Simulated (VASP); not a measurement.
# Re (Im-3m) in VASP: single point with PBEsol

Aim: the single point of Re with PBEsol.

All numbers are computed with VASP 6.6.1; they aren't measurements. Logs are shortened: lines on timing, memory, paths and dates and some standing lists are left out, and cuts for length are marked.

### Step 1. The cell of the first run

The structure is cubic, space group Im-3m (No. 229). The conventional cell has a = 3.085 Å, b = 3.085 Å, c = 3.085 Å, α = 90.00°, β = 90.00°, γ = 90.00°. Re (site symmetry m-3m) has 14 Re at 2.67 to 3.09 Å within 3.5 Å.

This isn't the form of Re at room conditions, which is hcp.

### Step 2. Single point, PBEsol

File INCAR:

```
SYSTEM = Re
PREC = Accurate ; ENCUT = 600
EDIFF = 1E-6 ; ISMEAR = 0
SIGMA = 0.1 ; LREAL = .FALSE.
LASPH = .TRUE. ; NELM = 120
ALGO = Normal ; ISIF = 2
LWAVE = .FALSE. ; LCHARG = .TRUE.
GGA = PS ; LELF = .TRUE.
LVHAR = .TRUE. ; NBANDS = 10
GGA_COMPAT = .FALSE.
```

File KPOINTS:

```
regular mesh
0
G
  24 24 24
  0 0 0
```

File POSCAR:

```
Re
1.0
   -1.5425466160      1.5425466160      1.5425466160
    1.5425466160     -1.5425466160      1.5425466160
    1.5425466160      1.5425466160     -1.5425466160
Re
1
Direct
    0.0000000000      0.0000000000      0.0000000000
```

Potentials or basis: VASP PAW PBE potentials, release 64 (Re).

Launch:

```console
> cat potpaw_PBE.64/Re/POTCAR > POTCAR
> mpirun -np 1 vasp_std > vasp.out
```

OUTCAR:

```text
SYSTEM = Re
   PREC = Accurate
   ENCUT = 600
   EDIFF = 1E-6
   ISMEAR = 0
   LREAL = .FALSE.
   LASPH = .TRUE.
   NELM = 120
   ISIF = 2
   GGA = PS

 ion  position               nearest neighbor table
   1  0.000  0.000  0.000-

  LATTYP: Found a body centered cubic cell.
 ALAT       =     3.0850932320

  Lattice vectors:

 A1 = (  -1.5425466160,   1.5425466160,   1.5425466160)
 A2 = (   1.5425466160,  -1.5425466160,   1.5425466160)
 A3 = (   1.5425466160,   1.5425466160,  -1.5425466160)

Analysis of symmetry for initial positions (statically):
=====================================================================
 Subroutine PRICEL returns:
 Original cell was already a primitive cell.

 Routine SETGRP: Setting up the symmetry group for a
 body centered cubic supercell.

 Subroutine GETGRP returns: Found 48 space group operations
 (whereof 48 operations were pure point group operations)
 out of a pool of 48 trial point group operations.

The static configuration has the point symmetry O_h .

Analysis of symmetry for dynamics (positions and initial velocities):
=====================================================================
 Subroutine PRICEL returns:
 Original cell was already a primitive cell.

 Routine SETGRP: Setting up the symmetry group for a
 body centered cubic supercell.

 Subroutine GETGRP returns: Found 48 space group operations
 (whereof 48 operations were pure point group operations)
 out of a pool of 48 trial point group operations.

The dynamic configuration has the point symmetry O_h .

 Subroutine INISYM returns: Found 48 space group operations
 (whereof 48 operations are pure point group operations),
 and found     1 'primitive' translations

----------------------------------------------------------------------------------------

                                     Primitive cell

  volume of cell :      14.6817

  direct lattice vectors                    reciprocal lattice vectors
    -1.542546616  1.542546616  1.542546616     0.000000000  0.324139313  0.324139313
     1.542546616 -1.542546616  1.542546616     0.324139313  0.000000000  0.324139313
     1.542546616  1.542546616 -1.542546616     0.324139313  0.324139313  0.000000000

  length of vectors
     2.671769112  2.671769112  2.671769112     0.458402212  0.458402212  0.458402212

  position of ions in fractional coordinates (direct lattice)
     0.000000000  0.000000000  0.000000000

  ion indices of the primitive-cell ions
   primitive index   ion index
                 1           1

----------------------------------------------------------------------------------------

 KPOINTS: regular mesh

Automatic generation of k-mesh.
 Grid dimensions read from file:
 generate k-points for:   24   24   24

 Generating k-lattice:

  Cartesian coordinates                     Fractional coordinates (reciprocal lattice)
     0.000000000  0.013505805  0.013505805     0.041666667  0.000000000  0.000000000
     0.013505805  0.000000000  0.013505805     0.000000000  0.041666667  0.000000000
     0.013505805  0.013505805  0.000000000     0.000000000  0.000000000  0.041666667

  Length of vectors
     0.019100092  0.019100092  0.019100092

  Shift w.r.t. Gamma in fractional coordinates (k-lattice)
     0.000000000  0.000000000  0.000000000

 Subroutine IBZKPT returns following result:
 ===========================================

 Found    413 irreducible k-points:

 Following reciprocal coordinates:
            Coordinates               Weight
  0.000000  0.000000  0.000000      1.000000
  0.041667  0.000000  0.000000     12.000000
  0.083333  0.000000  0.000000     12.000000
  0.125000  0.000000  0.000000     12.000000
  0.166667  0.000000  0.000000     12.000000
  0.208333  0.000000  0.000000     12.000000
[... 16 lines left out ...]
  0.416667  0.041667  0.000000     48.000000
  0.458333  0.041667 -0.000000     48.000000
 [... further k-points ...]
   k-points           NKPTS =    413   k-points in BZ     NKDIM =    413   number of bands    NBANDS=     10
   number of dos      NEDOS =    301   number of ions     NIONS =      1
   total plane-waves  NPLWV =  13824
   dimension x,y,z NGX =    24 NGY =   24 NGZ =   24
   dimension x,y,z NGXF=    48 NGYF=   48 NGZF=   48
   ions per type =               1
   NGX,Y,Z   is equivalent  to a cutoff of  14.93, 14.93, 14.93 a.u.
   NGXF,Y,Z  is equivalent  to a cutoff of  29.87, 29.87, 29.87 a.u.
 SYSTEM =  Re
   PREC   = accura    normal or accurate (medium, high low for compatibility)
   ISTART =      0    job   : 0-new  1-cont  2-samecut
   ICHARG =      2    charge: 1-file 2-atom 10-const
   ISPIN  =      1    spin polarized calculation?
   LNONCOLLINEAR =      F non collinear calculations
   LSORBIT =      F    spin-orbit coupling
   LASPH  =      T    aspherical Exc in radial PAW
   ENCUT  =  600.0 eV  44.10 Ry    6.64 a.u.   5.34  5.34  5.34*2*pi/ulx,y,z
   NELM   =    120;   NELMIN=  2; NELMDL= -5     # of ELM steps
   EDIFF  = 0.1E-05   stopping-criterion for ELM
   LREAL  =      F    real-space projection
   EDIFFG = 0.1E-04   stopping-criterion for IOM
   NSW    =      0    number of steps for IOM
   IBRION =     -1    ionic relax: 0-MD 1-quasi-New 2-CG
   NFREE  =      0    steps in history (QN), initial steepest desc. (CG)
   ISIF   =      2    stress and relaxation
   ISYM   =      2    0-nonsym 1-usesym 2-fastsym
   POTIM  = 0.5000    time-step for ionic-motion
   TEBEG  =    0.0;   TEEND  =   0.0 temperature during run
   PSTRESS=    0.0 pullay stress
   NELECT =       7.0000    total number of electrons
   NUPDOWN=      -1.0000    fix difference up-down
   EMIN   =  10.00;   EMAX   =-10.00  energy-range for DOS
   EFERMI =   0.00;   METHOD = LEGACY
   ISMEAR =     0;   SIGMA  =   0.10  broadening in eV -4-tet -1-fermi 0-gaus
   EFERMI_NEDOS =   21; number of points for ismear=-14 and -15
   IALGO  =     38    algorithm
   IMIX   =      4    mixing-type and parameters
     AMIX     =   0.40;   BMIX     =  1.00
     AMIX_MAG =   1.60;   BMIX_MAG =  1.00
  volume/ion in A,a.u.               =      14.68        99.08
  Fermi-wavevector in a.u.,A,eV,Ry     =   1.278937  2.416841 22.254782  1.635680
  Thomas-Fermi vector in A             =   2.411451
   LORBIT       =      0    0 simple, 1 ext, 2 COOP (PROOUT), +10 PAW based schemes
   GGA     = PS    functional components
   LHFCALC =     F    Hartree Fock is set to
   AEXX    =    0.0000 exact exchange contribution
   IVDW    =     0    specifies the selected vdW correction
   LEPSILON=     F    determine dielectric tensor
   LRPA    =     F    only Hartree local field effects (RPA)
 non-spin polarized calculation
 Gauss-broadening in eV      SIGMA  =   0.10
  energy-cutoff  :      600.00
  volume of cell :       14.68
 maximum number of plane-waves:       500
 NGX is ok and might be reduce to    24

 number of electron       7.0000000 magnetization

 Free energy of the ion-electron system (eV)
  ---------------------------------------------------
  ext. energy  EPLUGINS =         0.00000000
  ---------------------------------------------------
  free energy    TOTEN  =       -13.04348322 eV

  energy without entropy =      -13.03848655  energy(sigma->0) =      -13.04098488

 E-fermi :   8.6982     XC(G=0): -13.8333

 val. band max:        8.6851790652   @ k =  -0.4583   0.4583   0.3333
 cond. band min:       8.7076953066   @ k =   0.2083   0.0417   0.0000
 fundamental gap:      0.0225162413
 Fermi energy:         8.6982212019

 k-point     1 :       0.0000    0.0000    0.0000
  band No.  band energies     occupation
      1      -2.1587      2.00000
      2       5.9487      2.00000
      3       5.9487      2.00000
      4       5.9487      2.00000
      5       9.4323      0.00000
      6       9.4323      0.00000
      7      24.2732      0.00000
      8      24.2732      0.00000
      9      24.2732      0.00000
     10      36.4628      0.00000

 k-point     2 :       0.0417    0.0000    0.0000
  band No.  band energies     occupation
      1      -2.0724      2.00000
      2       5.8994      2.00000
      3       5.9417      2.00000
      4       6.0318      2.00000
      5       9.3553      0.00000
      6       9.4344      0.00000
      7      24.3425      0.00000
      8      24.4184      0.00000
      9      24.4642      0.00000
     10      35.5415      0.00000

 k-point     3 :       0.0833    0.0000    0.0000
  band No.  band energies     occupation
      1      -1.8183      2.00000
      2       5.7582      2.00000
      3       5.9128      2.00000
      4       6.2799      2.00000
      5       9.1602      0.00000
      6       9.4426      0.00000
      7      24.5283      0.00000
      8      24.8468      0.00000
      9      24.9843      0.00000
     10      33.9442      0.00000

 k-point     4 :       0.1250    0.0000    0.0000
  band No.  band energies     occupation
      1      -1.4127      2.00000
      2       5.5419      2.00000
      3       5.8430      2.00000
      4       6.6877      2.00000
      5       8.9356      0.00079
      6       9.4615      0.00000
      7      24.7550      0.00000
      8      25.5390      0.00000
      9      25.6697      0.00000
     10      32.5480      0.00000
[... 222 lines left out ...]
 k-point    22 :       0.3750    0.0417    0.0000
  band No.  band energies     occupation
      1       1.2153      2.00000
      2       3.8746      2.00000
      3       7.0439      2.00000
      4       9.3711      0.00000
      5      10.1246      0.00000
      6      12.1357      0.00000
      7      20.4000      0.00000
      8      21.5666      0.00000
      9      27.4997      0.00000
     10      33.4987      0.00000

 k-point    23 :       0.4167    0.0417    0.0000
  band No.  band energies     occupation
      1       1.1909      2.00000
      2       3.7526      2.00000
      3       7.7855      2.00000
      4       9.4055      0.00000
      5      10.2642      0.00000
      6      12.8779      0.00000
      7      19.3751      0.00000
      8      21.0760      0.00000
      9      26.4320      0.00000
     10      33.0098      0.00000

 k-point    24 :       0.4583    0.0417   -0.0000
  band No.  band energies     occupation
      1       1.1650      2.00000
      2       3.6905      2.00000
      3       8.3156      2.00000
      4       9.3257      0.00000
      5      10.3658      0.00000
      6      13.3070      0.00000
      7      18.7866      0.00000
      8      20.8252      0.00000
      9      25.8357      0.00000
     10      32.6538      0.00000

 [... further k-points ...]

------------------------ aborting loop because EDIFF is reached ----------------------------------------

  FORCE on cell =-STRESS in cart. coord.  units (eV):
  Direction    XX          YY          ZZ          XY          YZ          ZX
  --------------------------------------------------------------------------------------
  -------------------------------------------------------------------------------------
  Total        0.0117804      0.0117804      0.0117804      0.0000000     -0.0000000     -0.0000000
  in kB        1.2855731      1.2855731      1.2855731      0.0000000     -0.0000000     -0.0000000
  external PRESSURE =       1.2855731 kB  Pullay stress =       0.0000000 kB

 VOLUME and BASIS-vectors are now :
 -----------------------------------------------------------------------------
  energy-cutoff  :      600.00
  volume of cell :       14.68
      direct lattice vectors                 reciprocal lattice vectors
    -1.542546616  1.542546616  1.542546616     0.000000000  0.324139313  0.324139313
     1.542546616 -1.542546616  1.542546616     0.324139313  0.000000000  0.324139313
     1.542546616  1.542546616 -1.542546616     0.324139313  0.324139313  0.000000000

 POSITION                                       TOTAL-FORCE (eV/Angst)
 -----------------------------------------------------------------------------------
      0.00000      0.00000      0.00000         0.000000      0.000000     -0.000000
 -----------------------------------------------------------------------------------
    total drift:                                0.000000      0.000000     -0.000000

  FREE ENERGIE OF THE ION-ELECTRON SYSTEM (eV)
  ---------------------------------------------------
  free  energy   TOTEN  =       -13.0434832226 eV

  energy  without entropy=      -13.0384865465  energy(sigma->0) =      -13.04098488
```

It used 41 s of CPU time on 1 thread of Intel(R) Xeon(R) Processor (Emerald Rapids), on a shared host.

Results:

| Property | Result |
| --- | --- |
| Free energy | -13.0435 eV |
| Pressure | 0.1 GPa |
| Band gap on the k mesh | zero (an odd number of electrons rules out a gap without spin polarisation) |

Caveat: the PAW data sets were made with another functional, which shifts forces and pressure a little; spin-orbit coupling is left out, which moves the levels of the heavy elements.

The gap in the log of VASP goes by the Fermi energy; the results here count the filled bands.